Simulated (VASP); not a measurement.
Here is a VASP 6.6.1 calculation.

File INCAR:

```
SYSTEM = Ta3H
PREC = Accurate ; ENCUT = 520
EDIFF = 1E-6 ; ISMEAR = 0
SIGMA = 0.1 ; LREAL = .False.
LASPH = .True. ; NELM = 60
ALGO = Normal ; ISIF = 2
LWAVE = .False. ; LCHARG = .False.
LDIPOL = .True. ; IDIPOL = 3
DIPOL = 0.5 0.5 0.363 ; GGA = PE
IBRION = 2 ; NSW = 36
EDIFFG = -0.025
```

File KPOINTS:

```
Automatic mesh
0
Gamma
  10 10 1
  0 0 0
```

The input POSCAR:

```
Ta3H
1.0
    2.8743098521      0.0000000000      0.0000000000
   -0.9581032840      2.7099253168      0.0000000000
    0.0000000000      0.0000000000     20.0266897122
Ta H
3 1
Selective dynamics
Direct
    0.5000000000      0.5000000000      0.1997334586  F F F
    0.0000000000      0.0000000000      0.3127671377  F F F
    0.5000000000      0.5000000000      0.4257663066  F F F
    0.6666666667      0.6666666667      0.5121230592  F F T
```

Potentials or basis: VASP PAW PBE potentials, release 64 (Ta_pv, H).

Launch:

```sh
$ cat potpaw_PBE.64/Ta_pv/POTCAR potpaw_PBE.64/H/POTCAR > POTCAR
$ mpirun -np 1 vasp_std > vasp.out
```

**Question.** Estimate the energy gained by relaxing.

**Answer.** 0.1 meV/atom.

**Question.** What does it give for the band gap on the k mesh?

**Answer.** Zero (bands 17 and 18 overlap by 1.57 eV).

Final structure:
```yaml
crystal:
  lattice:
    - [2.87431, 0.00000, 0.00000]
    - [-0.95810, 2.70993, 0.00000]
    - [0.00000, 0.00000, 20.02669]
  atoms:
    - { symbol: Ta, position: [0.50000, 0.50000, 0.19973] }
    - { symbol: Ta, position: [0.00000, 0.00000, 0.31277] }
    - { symbol: Ta, position: [0.50000, 0.50000, 0.42577] }
    - { symbol: H, position: [0.66667, 0.66667, 0.51176] }
```

Caveat: spin-orbit coupling is left out, which moves the levels of the heavy elements.

Timing: the PBE relaxation behind this (4 atoms in its input) took 2.8 min of wall time on one MPI rank of Intel Xeon Platinum 8559C (Emerald Rapids). The host was shared, so the time is rough.
